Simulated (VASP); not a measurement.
Input of a VASP 6.6.1 run:

INCAR

```
SYSTEM = Ba
ALGO = Normal
EDIFF = 1E-6
EDIFFG = -0.005
ENCUT = 600
GGA = CA
IBRION = 2
ISIF = 3
ISMEAR = -1
LASPH = .TRUE.
LCHARG = .FALSE.
LREAL = .FALSE.
LWAVE = .FALSE.
NELM = 60
NSW = 32
PREC = Accurate
PSTRESS = 150.0
SIGMA = 0.05
```

File KPOINTS:

```
k-points
0
G
  13 13 13
  0 0 0
```

File POSCAR:

```
Ba
1.0
    3.0414762872      0.0000000000      0.0000000000
    0.0000000000      3.0414762872      0.0000000000
    0.0000000000      0.0000000000      3.0414762872
Ba
1
Direct
    0.0000000000      0.0000000000      0.0000000000
```

Potentials or basis: VASP PAW LDA potentials, release 64 (Ba_sv).

The run is started by

```sh
$ cat potpaw_LDA.64/Ba_sv/POTCAR > POTCAR
$ mpirun -np 1 vasp_std > vasp.out
```

**Question.** Estimate the relaxed cell.

**Answer.** a = 3.103 Å, b = 3.103 Å, c = 3.103 Å, α = 90.00°, β = 90.00°, γ = 90.00°.

**Question.** Predict the band gap on the k mesh.

**Answer.** Zero (bands 5 and 6 overlap by 2.08 eV).

**Question.** Estimate the relaxed volume.

**Answer.** 29.88 Å³/atom.

Final structure:
```cif
data_structure
_symmetry_space_group_name_H-M 'P 1'
_symmetry_Int_Tables_number 1
_cell_length_a 3.1032
_cell_length_b 3.1032
_cell_length_c 3.1032
_cell_angle_alpha 90.000
_cell_angle_beta 90.000
_cell_angle_gamma 90.000
_cell_volume 29.88
loop_
_atom_site_label
_atom_site_type_symbol
_atom_site_fract_x
_atom_site_fract_y
_atom_site_fract_z
_atom_site_occupancy
Ba1 Ba 0.00000 0.00000 0.00000 1
```

Caveat: the cell is relaxed towards a set pressure, so the run minimises the enthalpy, not the energy; spin-orbit coupling is left out, which moves the levels of the heavy elements.

The LDA cell relaxation behind this needed 28 s of wall time on one MPI rank of Intel Xeon 8481C. The host was shared with other jobs.
